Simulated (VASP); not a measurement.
# SnO2 (P2/c) in VASP: single point with PBE+D3(BJ)

Aim: the single point of SnO2 with PBE+D3(BJ).

All numbers are computed with VASP 6.6.1; they aren't measurements. Logs are shortened: lines on timing, memory, paths and dates and some standing lists are left out, and cuts for length are marked.

**1. The cell of the first run**

The structure is monoclinic, space group P2/c (No. 13). Conventional cell: a = 4.681 Å, b = 3.237 Å, c = 5.607 Å, α = 90.00°, β = 113.53°, γ = 90.00°. Sn (site symmetry 2) has 6 O at 2.09 to 2.14 Å within 2.8 Å. Within 2.8 Å of O (site symmetry 1) lie 3 Sn at 2.09 to 2.14 Å and 3 O at 2.69 to 2.75 Å.

**2. Single point, PBE+D3(BJ) (atoms displaced along a vibrational mode)**

INCAR reads:

```
PREC = Accurate
ENCUT = 520
EDIFF = 1E-7
ISMEAR = 0
SIGMA = 0.05
LREAL = False
LASPH = True
NELM = 100
ALGO = Normal
ISIF = 2
LWAVE = False
LCHARG = False
GGA = PE
IVDW = 12
NBANDS = 35
```

KPOINTS reads:

```
Automatic mesh
0
Gamma
  8 6 6
```

POSCAR reads:

```
SnO2
1.0
    1.6186264610     -2.8035432689      0.0000000000
    1.6186264610      0.9345144230      4.2918257460
   -4.8558793830     -2.8035432689      0.0000000000
Sn O
2 4
Direct
    0.5168043713      0.5000000000      0.0000000000
   -0.0168043713      0.5000000000      0.5000000000
    0.4920300375      0.7308000579      0.7436000193
    1.0079699625      0.7308000579      0.2436000193
    0.4920300375      0.2691999421      0.2563999807
    1.0079699625      0.2691999421      0.7563999807
```

Potentials or basis: VASP PAW PBE potentials, release 64 (Sn_d, O).

Command:

```console
cat potpaw_PBE.64/Sn_d/POTCAR potpaw_PBE.64/O/POTCAR > POTCAR
mpirun -np 1 vasp_std > vasp.out
```

OUTCAR:

```text
PREC = Accurate
   ENCUT = 520
   EDIFF = 1E-7
   ISMEAR = 0
   LREAL = False
   LASPH = True
   NELM = 100
   ISIF = 2
   GGA = PE
   IVDW = 12
 IVDW          = 12

 ion  position               nearest neighbor table
   1  0.517  0.500  0.000-   4 2.09   6 2.09   3 2.12   5 2.12   6 2.14   4 2.14   2 3.18   2 3.18
                             2 3.29   2 3.29
   2  0.983  0.500  0.500-   5 2.09   3 2.09   6 2.12   4 2.12   3 2.14   5 2.14   1 3.18   1 3.18
                             1 3.29   1 3.29
   3  0.492  0.731  0.744-   2 2.09   1 2.12   2 2.14
   4  0.008  0.731  0.244-   1 2.09   2 2.12   1 2.14
   5  0.492  0.269  0.256-   2 2.09   1 2.12   2 2.14
   6  0.008  0.269  0.756-   1 2.09   2 2.12   1 2.14

  LATTYP: Found a simple monoclinic cell.
 ALAT       =     4.6811363002
 B/A-ratio  =     0.6915528014
 C/A-ratio  =     1.1978045881
 COS(beta)  =    -0.3992681960

  Lattice vectors:

 A1 = (   1.6186264610,   0.9345144230,   4.2918257460)
 A2 = (  -1.6186264610,   2.8035432689,   0.0000000000)
 A3 = (  -4.8558793830,  -2.8035432689,   0.0000000000)

Analysis of symmetry for initial positions (statically):
=====================================================================
 Subroutine PRICEL returns:
 Original cell was already a primitive cell.

 Routine SETGRP: Setting up the symmetry group for a
 simple monoclinic supercell.

 Subroutine GETGRP returns: Found  4 space group operations
 (whereof  2 operations were pure point group operations)
 out of a pool of  4 trial point group operations.

The static configuration has the point symmetry C_2 .
 The point group associated with its full space group is C_2h.

Analysis of symmetry for dynamics (positions and initial velocities):
=====================================================================
 Subroutine PRICEL returns:
 Original cell was already a primitive cell.

 Routine SETGRP: Setting up the symmetry group for a
 simple monoclinic supercell.

 Subroutine GETGRP returns: Found  4 space group operations
 (whereof  2 operations were pure point group operations)
 out of a pool of  4 trial point group operations.

The dynamic configuration has the point symmetry C_2 .
 The point group associated with its full space group is C_2h.

 Subroutine INISYM returns: Found  4 space group operations
 (whereof  2 operations are pure point group operations),
 and found     1 'primitive' translations

----------------------------------------------------------------------------------------

                                     Primitive cell

  volume of cell :      77.9033

  direct lattice vectors                    reciprocal lattice vectors
     1.618626461 -2.803543269  0.000000000     0.154451942 -0.267518611  0.000000000
     1.618626461  0.934514423  4.291825746     0.000000000  0.000000000  0.233001072
    -4.855879383 -2.803543269  0.000000000    -0.154451942 -0.089172870  0.077667024

  length of vectors
     3.237252922  4.681136300  5.607086538     0.308903884  0.233001072  0.194523443

  position of ions in fractional coordinates (direct lattice)
     0.516804371  0.500000000  0.000000000
     0.983195629  0.500000000  0.500000000
     0.492030038  0.730800058  0.743600019
     0.007969962  0.730800058  0.243600019
     0.492030038  0.269199942  0.256399981
     0.007969962  0.269199942  0.756399981

  ion indices of the primitive-cell ions
   primitive index   ion index
                 1           1
                 2           2
                 3           3
                 4           4
                 5           5
                 6           6

----------------------------------------------------------------------------------------

 KPOINTS: Automatic mesh

Automatic generation of k-mesh.
 Grid dimensions read from file:
 generate k-points for:    8    6    6

 Generating k-lattice:

  Cartesian coordinates                     Fractional coordinates (reciprocal lattice)
     0.019306493 -0.033439826  0.000000000     0.125000000  0.000000000 -0.000000000
     0.000000000  0.000000000  0.038833512     0.000000000  0.166666667  0.000000000
    -0.025741990 -0.014862145  0.012944504     0.000000000 -0.000000000  0.166666667

  Length of vectors
     0.038612985  0.038833512  0.032420574

  Shift w.r.t. Gamma in fractional coordinates (k-lattice)
     0.000000000  0.000000000  0.000000000

 Subroutine IBZKPT returns following result:
 ===========================================

 Found    100 irreducible k-points:

 Following reciprocal coordinates:
            Coordinates               Weight
  0.000000  0.000000  0.000000      1.000000
  0.125000 -0.000000  0.000000      2.000000
  0.250000 -0.000000  0.000000      2.000000
  0.375000 -0.000000  0.000000      2.000000
  0.500000 -0.000000  0.000000      1.000000
  0.000000  0.166667  0.000000      2.000000
[... 16 lines left out ...]
  0.250000  0.000000  0.166667      4.000000
  0.375000 -0.000000  0.166667      4.000000
 [... further k-points ...]
   k-points           NKPTS =    100   k-points in BZ     NKDIM =    100   number of bands    NBANDS=     35
   number of dos      NEDOS =    301   number of ions     NIONS =      6
   total plane-waves  NPLWV =  36288
   dimension x,y,z NGX =    24 NGY =   36 NGZ =   42
   dimension x,y,z NGXF=    48 NGYF=   72 NGZF=   84
   ions per type =               2   4
   NGX,Y,Z   is equivalent  to a cutoff of  12.32, 12.79, 12.45 a.u.
   NGXF,Y,Z  is equivalent  to a cutoff of  24.65, 25.57, 24.91 a.u.
 SYSTEM =  unknown system
   PREC   = accura    normal or accurate (medium, high low for compatibility)
   ISTART =      0    job   : 0-new  1-cont  2-samecut
   ICHARG =      2    charge: 1-file 2-atom 10-const
   ISPIN  =      1    spin polarized calculation?
   LNONCOLLINEAR =      F non collinear calculations
   LSORBIT =      F    spin-orbit coupling
   LASPH  =      T    aspherical Exc in radial PAW
   ENCUT  =  520.0 eV  38.22 Ry    6.18 a.u.   6.02  8.70 10.43*2*pi/ulx,y,z
   NELM   =    100;   NELMIN=  2; NELMDL= -5     # of ELM steps
   EDIFF  = 0.1E-06   stopping-criterion for ELM
   LREAL  =      F    real-space projection
   EDIFFG = 0.1E-05   stopping-criterion for IOM
   NSW    =      0    number of steps for IOM
   IBRION =     -1    ionic relax: 0-MD 1-quasi-New 2-CG
   NFREE  =      0    steps in history (QN), initial steepest desc. (CG)
   ISIF   =      2    stress and relaxation
   ISYM   =      2    0-nonsym 1-usesym 2-fastsym
   POTIM  = 0.5000    time-step for ionic-motion
   TEBEG  =    0.0;   TEEND  =   0.0 temperature during run
   PSTRESS=    0.0 pullay stress
   NELECT =      52.0000    total number of electrons
   NUPDOWN=      -1.0000    fix difference up-down
   EMIN   =  10.00;   EMAX   =-10.00  energy-range for DOS
   EFERMI =   0.00;   METHOD = LEGACY
   ISMEAR =     0;   SIGMA  =   0.05  broadening in eV -4-tet -1-fermi 0-gaus
   EFERMI_NEDOS =   21; number of points for ismear=-14 and -15
   IALGO  =     38    algorithm
   IMIX   =      4    mixing-type and parameters
     AMIX     =   0.40;   BMIX     =  1.00
     AMIX_MAG =   1.60;   BMIX_MAG =  1.00
  volume/ion in A,a.u.               =      12.98        87.62
  Fermi-wavevector in a.u.,A,eV,Ry     =   1.430729  2.703685 27.850916  2.046985
  Thomas-Fermi vector in A             =   2.550542
   LORBIT       =      0    0 simple, 1 ext, 2 COOP (PROOUT), +10 PAW based schemes
   GGA     = PE    functional components
   LHFCALC =     F    Hartree Fock is set to
   AEXX    =    0.0000 exact exchange contribution
   IVDW    =    12    specifies the selected vdW correction
   LEPSILON=     F    determine dielectric tensor
   LRPA    =     F    only Hartree local field effects (RPA)
 non-spin polarized calculation
 Gauss-broadening in eV      SIGMA  =   0.05
  energy-cutoff  :      520.00
  volume of cell :       77.90
 maximum number of plane-waves:      2118
   NGX = 13   NGY = 17   NGZ = 21

 number of electron      52.0000017 magnetization

 Free energy of the ion-electron system (eV)
  ---------------------------------------------------
  ext. energy  EPLUGINS =         0.00000000
  ---------------------------------------------------
  free energy    TOTEN  =       -36.29466859 eV

  energy without entropy =      -36.29466859  energy(sigma->0) =      -36.29466859

 E-fermi :   5.0920     XC(G=0): -10.7310

 val. band max:        4.8785230940   @ k =   0.0000   0.0000   0.0000
 cond. band min:       6.4140525257   @ k =   0.0000   0.0000   0.0000
 fundamental gap:      1.5355294318
 Fermi energy:         5.0919675677

 k-point     1 :       0.0000    0.0000    0.0000
  band No.  band energies     occupation
      1     -15.9421      2.00000
      2     -15.3911      2.00000
      3     -15.1498      2.00000
      4     -15.1492      2.00000
      5     -15.1100      2.00000
      6     -15.0643      2.00000
[... 27 lines left out ...]
     34      16.0722      0.00000
     35      17.4686      0.00000

 k-point     2 :       0.1250   -0.0000    0.0000
  band No.  band energies     occupation
      1     -15.8803      2.00000
      2     -15.3454      2.00000
      3     -15.2433      2.00000
      4     -15.1748      2.00000
      5     -15.1245      2.00000
      6     -15.0880      2.00000
[... 27 lines left out ...]
     34      15.9377      0.00000
     35      16.6587      0.00000

 k-point     3 :       0.2500   -0.0000    0.0000
  band No.  band energies     occupation
      1     -15.7189      2.00000
      2     -15.4608      2.00000
      3     -15.4300      2.00000
      4     -15.2726      2.00000
      5     -15.0652      2.00000
      6     -15.0288      2.00000
[... 27 lines left out ...]
     34      16.2712      0.00000
     35      16.4240      0.00000
[... 723 lines left out ...]
 k-point    23 :       0.2500    0.0000    0.1667
  band No.  band energies     occupation
      1     -15.7270      2.00000
      2     -15.5409      2.00000
      3     -15.3913      2.00000
      4     -15.1978      2.00000
      5     -15.0718      2.00000
      6     -15.0276      2.00000
[... 27 lines left out ...]
     34      16.5355      0.00000
     35      16.5886      0.00000

 k-point    24 :       0.3750   -0.0000    0.1667
  band No.  band energies     occupation
      1     -15.7550      2.00000
      2     -15.7308      2.00000
      3     -15.3831      2.00000
      4     -15.1784      2.00000
      5     -15.0659      2.00000
      6     -15.0421      2.00000
[... 27 lines left out ...]
     34      16.8021      0.00000
     35      17.1650      0.00000

 [... further k-points ...]

------------------------ aborting loop because EDIFF is reached ----------------------------------------

 Edisp (eV)   -1.20613

 E8    (eV) :    -0.4795

  FORCE on cell =-STRESS in cart. coord.  units (eV):
  Direction    XX          YY          ZZ          XY          YZ          ZX
  --------------------------------------------------------------------------------------
  -------------------------------------------------------------------------------------
  Total       0.50703     0.46998     0.16356     0.03209    -0.03452    -0.05979
  in kB      10.42774     9.66565     3.36377     0.65999    -0.70988    -1.22956
  external pressure =        7.82 kB  Pullay stress =        0.00 kB

 VOLUME and BASIS-vectors are now :
 -----------------------------------------------------------------------------
  energy-cutoff  :      520.00
  volume of cell :       77.90
      direct lattice vectors                 reciprocal lattice vectors
     1.618626461 -2.803543269  0.000000000     0.154451942 -0.267518611  0.000000000
     1.618626461  0.934514423  4.291825746     0.000000000  0.000000000  0.233001072
    -4.855879383 -2.803543269  0.000000000    -0.154451942 -0.089172870  0.077667024

 POSITION                                       TOTAL-FORCE (eV/Angst)
 -----------------------------------------------------------------------------------
      1.64583     -0.98163      2.14591        -0.314755      0.545172      0.000000
     -0.02720     -3.69095      2.14591         0.314755     -0.545172      0.000000
     -1.63153     -2.78120      3.13647        -0.000200     -0.036051      0.066972
      0.01290     -0.02234      3.13647        -0.031321      0.017852      0.066972
     -0.01290     -1.84668      1.15536         0.031321     -0.017852     -0.066972
     -3.22435     -1.89137      1.15536         0.000200      0.036051     -0.066972
 -----------------------------------------------------------------------------------
    total drift:                               -0.000000     -0.000000      0.000000

  FREE ENERGIE OF THE ION-ELECTRON SYSTEM (eV)
  ---------------------------------------------------
  free  energy   TOTEN  =       -37.5008005050 eV

  energy  without entropy=      -37.5008005050  energy(sigma->0) =      -37.50080050
```

Wall time 7 min (1 thread of Intel Xeon 8259CL, shared host); peak memory 0.34 GiB.

Results:

```
Free energy                : -37.5008 eV
Pressure                   : 0.8 GPa
Largest force              : 0.630 eV/Å
Band gap on the k mesh     : 1.54 eV
Dispersion energy per atom : -0.201 eV
```

Forces in eV/Å, atoms in the order of the input:
```
Sn  -0.315  0.545  0.000
Sn   0.315 -0.545  0.000
O    0.000 -0.036  0.067
O   -0.031  0.018  0.067
O    0.031 -0.018 -0.067
O    0.000  0.036 -0.067
```

Levels at points of the mesh, in eV from the valence-band top:
```
           k point  band 24  band 25  band 26  band 27  band 28  band 29
(0.00, 0.00, 0.00)    -0.58    -0.06     0.00     1.54     4.77     5.43
(0.50, 0.00, 0.00)    -1.18    -0.20    -0.15     5.46     5.60     8.71
(0.00, 0.50, 0.00)    -1.10    -1.06    -0.96     3.46     5.28     5.73
(0.50, 0.50, 0.00)    -0.50    -0.44    -0.38     5.49     5.57     8.60
(0.00, 0.00, 0.50)    -0.79    -0.08    -0.08     4.05     4.05     6.62
(0.50, 0.00, 0.50)    -1.07    -0.96    -0.96     5.28     5.28     7.82
(0.00, 0.50, 0.50)    -0.90    -0.59    -0.59     4.46     4.46     7.36
(0.50, 0.50, 0.50)    -0.58    -0.06    -0.06     4.77     4.77     6.69
```

Caveat: the cell differs from its parent crystal (atoms displaced along a vibrational mode); spin-orbit coupling is left out, which moves the levels of the heavy elements.
